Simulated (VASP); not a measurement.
# Li (Fm-3m) in VASP: further runs, part 2 of 2

VASP 6.6.1.

**3. Elastic constants, PBEsol**

This run uses another cell than the first one, of 13.74 Å³/atom.

Input file INCAR:

```
SYSTEM = Li
PREC = Accurate
ENCUT = 600
EDIFF = 1E-8
ISMEAR = -1
SIGMA = 0.05
LREAL = .FALSE.
LASPH = .TRUE.
NELM = 100
ALGO = Normal
ISIF = 3
LWAVE = .FALSE.
LCHARG = .TRUE.
GGA = PS
IBRION = 6
NFREE = 2
POTIM = 0.015
NSW = 1
```

Input file KPOINTS:

```
regular mesh
0
G
  22 22 22
  0 0 0
```

Input file POSCAR:

```
Li
1.0
    0.0000000000      1.9008128642      1.9008128642
    1.9008128642      0.0000000000      1.9008128642
    1.9008128642      1.9008128642      0.0000000000
Li
1
Direct
    0.0000000000      0.0000000000      0.0000000000
```

Potentials or basis: VASP PAW PBE potentials, release 64 (Li_sv).

The run is started by

```bash
cat potpaw_PBE.64/Li_sv/POTCAR > POTCAR
mpirun -np 1 vasp_std > vasp.out
```

OUTCAR:

```text
SYSTEM = Li
   PREC = Accurate
   ENCUT = 600
   EDIFF = 1E-8
   ISMEAR = -1
   LREAL = .FALSE.
   LASPH = .TRUE.
   NELM = 100
   ISIF = 3
   GGA = PS
   IBRION = 6
   NFREE = 2
   POTIM = 0.015
   NSW = 1

 ion  position               nearest neighbor table
   1  0.000  0.000  0.000-

  LATTYP: Found a face centered cubic cell.
 ALAT       =     3.8016257284

  Lattice vectors:

 A1 = (   0.0000000000,   1.9008128642,   1.9008128642)
 A2 = (   1.9008128642,   0.0000000000,   1.9008128642)
 A3 = (   1.9008128642,   1.9008128642,   0.0000000000)

Analysis of symmetry for initial positions (statically):
=====================================================================
 Subroutine PRICEL returns:
 Original cell was already a primitive cell.

 Routine SETGRP: Setting up the symmetry group for a
 face centered cubic supercell.

 Subroutine GETGRP returns: Found 48 space group operations
 (whereof 48 operations were pure point group operations)
 out of a pool of 48 trial point group operations.

The static configuration has the point symmetry O_h .

Analysis of symmetry for dynamics (positions and initial velocities):
=====================================================================
 Subroutine PRICEL returns:
 Original cell was already a primitive cell.

 Routine SETGRP: Setting up the symmetry group for a
 face centered cubic supercell.

 Subroutine GETGRP returns: Found 48 space group operations
 (whereof 48 operations were pure point group operations)
 out of a pool of 48 trial point group operations.

The dynamic configuration has the point symmetry O_h .

 Subroutine INISYM returns: Found 48 space group operations
 (whereof 48 operations are pure point group operations),
 and found     1 'primitive' translations

----------------------------------------------------------------------------------------

                                     Primitive cell

  volume of cell :      13.7356

  direct lattice vectors                    reciprocal lattice vectors
     0.000000000  1.900812864  1.900812864    -0.263045358  0.263045358  0.263045358
     1.900812864  0.000000000  1.900812864     0.263045358 -0.263045358  0.263045358
     1.900812864  1.900812864  0.000000000     0.263045358  0.263045358 -0.263045358

  length of vectors
     2.688155332  2.688155332  2.688155332     0.455607924  0.455607924  0.455607924

  position of ions in fractional coordinates (direct lattice)
     0.000000000  0.000000000  0.000000000

  ion indices of the primitive-cell ions
   primitive index   ion index
                 1           1

[... 218 lines left out ...]
  ---------------------------------------------------
  free  energy   TOTEN  =        -1.8037233657 eV

  energy  without entropy=       -1.8003251436  energy(sigma->0) =       -1.80202425

[... ionic steps 4 to 12 ...]

--------------------------------------- Ionic step       13  -------------------------------------------

 number of electron       3.0000000 magnetization

------------------------ aborting loop because EDIFF is reached ----------------------------------------
[... 65 lines left out ...]
--------------------------------------- Ionic step       15  -------------------------------------------

 number of electron       3.0000000 magnetization

 Free energy of the ion-electron system (eV)
  ---------------------------------------------------
  ext. energy  EPLUGINS =         0.00000000
  ---------------------------------------------------
  free energy    TOTEN  =        -1.81671616 eV

  energy without entropy =       -1.81334315  energy(sigma->0) =       -1.81502965

 E-fermi :   1.9107     XC(G=0):  -8.0424

 val. band max:        1.8915333051   @ k =   0.5000   0.2727   0.0909
 cond. band min:       1.9646902977   @ k =   0.5000   0.1364   0.0000
 fundamental gap:      0.0731569926
 Fermi energy:         1.9107379401

 k-point     1 :       0.0000    0.0000    0.0000
  band No.  band energies     occupation
      1     -43.4352      2.00000
      2      -2.0714      2.00000
      3      20.6860      0.00000
      4      20.6860      0.00000
      5      20.6860      0.00000
[... 177 lines left out ...]
 k-point    24 :      -0.4545    0.0455    0.0000
  band No.  band energies     occupation
      1     -43.3531      2.00000
      2       1.6452      1.99017
      3       6.5262      0.00000
      4      17.9721      0.00000
      5      18.3075      0.00000

 [... further k-points ...]

------------------------ aborting loop because EDIFF is reached ----------------------------------------

  FORCE on cell =-STRESS in cart. coord.  units (eV):
  Direction    XX          YY          ZZ          XY          YZ          ZX
  --------------------------------------------------------------------------------------
  -------------------------------------------------------------------------------------
  Total        0.8350131      0.8350131      0.8350131      0.0000000      0.0000000      0.0000000
  in kB       97.3992868     97.3992868     97.3992868      0.0000000      0.0000000      0.0000000
  external PRESSURE =      97.3992868 kB  Pullay stress =       0.0000000 kB
[... 16 lines left out ...]
  FREE ENERGIE OF THE ION-ELECTRON SYSTEM (eV)
  ---------------------------------------------------
  free  energy   TOTEN  =        -1.8167161599 eV

  energy  without entropy=       -1.8133431498  energy(sigma->0) =       -1.81502965

 INTERNAL STRAIN TENSORS FROM STRAINED CELLS
 ============================================

 INTERNAL STRAIN TENSOR FOR ION    1 for displacements in x,y,z  (eV/Angst):
          X           Y           Z          XY          YZ          ZX
  --------------------------------------------------------------------------------
  x    -0.00000    -0.00000    -0.00000     0.00000     0.00000     0.00000
  y     0.00000    -0.00000     0.00000     0.00000     0.00000     0.00000
  z     0.00000     0.00000    -0.00000     0.00000    -0.00000     0.00000

 INTERNAL STRAIN TENSORS FROM DISPLACED ATOMS
 ============================================

 INTERNAL STRAIN TENSOR FOR ION    1 for displacements in x,y,z  (eV/Angst):
          X           Y           Z          XY          YZ          ZX
  --------------------------------------------------------------------------------
  x     0.00000     0.00000     0.00000     0.00000     0.00000     0.00000
  y     0.00000     0.00000     0.00000     0.00000     0.00000     0.00000
  z     0.00000     0.00000     0.00000     0.00000     0.00000     0.00000

 Eigenvectors and eigenvalues of the dynamical matrix
 ----------------------------------------------------

   1 f/i=    0.000000 THz     0.000000 2PiTHz    0.000000 cm-1     0.000000 meV
             X         Y         Z           dx          dy          dz
      0.000000  0.000000  0.000000     0.707107   -0.707107    0.000000

   2 f/i=    0.000000 THz     0.000000 2PiTHz    0.000000 cm-1     0.000000 meV
             X         Y         Z           dx          dy          dz
      0.000000  0.000000  0.000000    -0.707107   -0.707107    0.000000

   3 f/i=    0.000000 THz     0.000000 2PiTHz    0.000000 cm-1     0.000000 meV
             X         Y         Z           dx          dy          dz
      0.000000  0.000000  0.000000     0.000000    0.000000    1.000000

--------------------------------------------------------------------------------------------------------

 ELASTIC MODULI CONTR FROM IONIC RELAXATION (kBar)
 Direction    XX          YY          ZZ          XY          YZ          ZX
 --------------------------------------------------------------------------------
 XX           0.0000      0.0000      0.0000      0.0000      0.0000      0.0000
 YY           0.0000      0.0000      0.0000      0.0000      0.0000      0.0000
 ZZ           0.0000      0.0000      0.0000      0.0000      0.0000      0.0000
 XY           0.0000      0.0000      0.0000      0.0000      0.0000      0.0000
 YZ           0.0000      0.0000      0.0000      0.0000      0.0000      0.0000
 ZX           0.0000      0.0000      0.0000      0.0000      0.0000      0.0000
 --------------------------------------------------------------------------------

 TOTAL ELASTIC MODULI (kBar)
 Direction    XX          YY          ZZ          XY          YZ          ZX
 --------------------------------------------------------------------------------
 XX         379.8478    278.2614    278.2614      0.0000      0.0000      0.0000
 YY         278.2614    379.8478    278.2614     -0.0000      0.0000     -0.0000
 ZZ         278.2614    278.2614    379.8478     -0.0000     -0.0000     -0.0000
 XY           0.0000     -0.0000     -0.0000    135.9918      0.0000      0.0000
 YZ           0.0000      0.0000     -0.0000      0.0000    135.9918      0.0000
 ZX           0.0000     -0.0000     -0.0000      0.0000      0.0000    135.9918
 --------------------------------------------------------------------------------
```

stdout:

```text
POSCAR found type information on POSCAR Li
 POSCAR found :  1 types and       1 ions
 scaLAPACK will be used
 -----------------------------------------------------------------------------
|                                                                             |
|                                                                             |
|     You enforced a specific xc type in the INCAR file but a different       |
|     I HOPE YOU KNOW WHAT YOU ARE DOING!                                     |
|                                                                             |
 -----------------------------------------------------------------------------

 LDA part: xc-table for (Slater+PW92), standard interpolation
 POSCAR, INCAR and KPOINTS ok, starting setup
 FFT: planning ... GRIDC
 FFT: planning ... GRID_SOFT
 FFT: planning ... GRID
 WAVECAR not read
 entering main loop
 Found     1 degrees of freedom:
 Adding 6 more for cell shape distortion
 Finite differences POTIM= 0.01500 DOF=   7
 bond charge predicted
 Finite differences progress:
 bond charge predicted
 Finite differences progress:
 bond charge predicted
 Finite differences progress:
 bond charge predicted
 Finite differences progress:
 bond charge predicted
 Finite differences progress:
 bond charge predicted
 Finite differences progress:
 bond charge predicted
 Finite differences progress:
 bond charge predicted
 Finite differences progress:
 bond charge predicted
 Finite differences progress:
 bond charge predicted
 Finite differences progress:
 bond charge predicted
 Finite differences progress:
 bond charge predicted
 Finite differences progress:
 bond charge predicted
 Finite differences progress:
 bond charge predicted
 Finite differences progress:
```

Wall time 15 min (1 thread of Intel Xeon 8259CL, shared host); peak memory 0.47 GiB.

What came out:

```
Elastic constants C11, C12, C44 : 48, 38, 14 GPa
Voigt bulk modulus              : 41 GPa
```

Elastic tensor in Voigt notation (GPa, in the Cartesian axes of the cell as first typed):
```
48 38 38  0  0  0
38 48 38  0  0  0
38 38 48  0  0  0
 0  0  0 14  0  0
 0  0  0  0 14  0
 0  0  0  0  0 14
```

Clamped-ion elastic tensor (GPa):
```
48 38 38  0  0  0
38 48 38  0  0  0
38 38 48  0  0  0
 0  0  0 14  0  0
 0  0  0  0 14  0
 0  0  0  0  0 14
```

Pressure term: the cell is under a pressure of 9.7 GPa, the mean of the first three numbers on the first "in kB" line of OUTCAR. That line isn't among those quoted here. By the convention of its IBRION = 6 tables, VASP leaves the pressure out of the nine constants of the upper-left block (C11, C12, …, C33). The slopes of stress against strain, which give the moduli and decide stability, include it. So 9.7 GPa was added to those nine, and the others, such as C44, are unchanged. That makes C11 48 GPa in place of 38, and the Voigt bulk modulus 41 GPa in place of 31. The table in the OUTCAR excerpt is as VASP printed it.

Caveat: the cell is under stress, which shifts elastic constants; the cutoff is under 1.25 times the usual one of these potentials, so pressure, stress and relaxed cells hold a basis-set (Pulay) error; the PAW data sets were made with another functional, which shifts forces and pressure a little.

**4. Elastic constants, PBEsol**

This run uses another cell than the first one, of 14.84 Å³/atom.

Input file INCAR:

```
SYSTEM = Li
PREC = Accurate ; ENCUT = 600
EDIFF = 1E-8 ; ISMEAR = -1
SIGMA = 0.05 ; LREAL = .False.
LASPH = .True. ; NELM = 100
ALGO = Normal ; ISIF = 3
LWAVE = .False. ; LCHARG = .True.
GGA = PS ; NBANDS = 8
IBRION = 6 ; NFREE = 2
POTIM = 0.015 ; NSW = 1
```

Input file KPOINTS:

```
regular mesh
0
Gamma
  22 22 22
  0 0 0
```

Input file POSCAR:

```
Li
1.0
    0.0000000000      1.9504029614      1.9504029614
    1.9504029614      0.0000000000      1.9504029614
    1.9504029614      1.9504029614      0.0000000000
Li
1
Direct
    0.0000000000      0.0000000000      0.0000000000
```

The run is started by

```bash
cat potpaw_PBE.64/Li_sv/POTCAR > POTCAR
mpirun -np 1 vasp_std > vasp.out
```

Run time: 28 min. Hardware: 1 thread of Intel Xeon 8259CL, shared host; peak memory 0.66 GiB.

Results (log left out):

```yaml
Elastic_constants_C11_C12_C44: 39, 30, 13 GPa
Voigt_bulk_modulus: 33 GPa
```

Elastic tensor in Voigt notation (GPa, in the Cartesian axes of the cell as first typed):
```
39 30 30  0  0  0
30 39 30  0  0  0
30 30 39  0  0  0
 0  0  0 13  0  0
 0  0  0  0 13  0
 0  0  0  0  0 13
```

Clamped-ion elastic tensor (GPa):
```
39 30 30  0  0  0
30 39 30  0  0  0
30 30 39  0  0  0
 0  0  0 13  0  0
 0  0  0  0 13  0
 0  0  0  0  0 13
```

Pressure term: here the cell is under a pressure of 6.8 GPa, so 6.8 GPa was added to the nine constants of the upper-left block (C11, C12, …, C33). That makes C11 39 GPa in place of 33, and the Voigt bulk modulus 33 GPa in place of 26.

Caveat: the cell is under stress, which shifts elastic constants; the cutoff is under 1.25 times the usual one of these potentials, so pressure, stress and relaxed cells hold a basis-set (Pulay) error; the PAW data sets were made with another functional, which shifts forces and pressure a little.
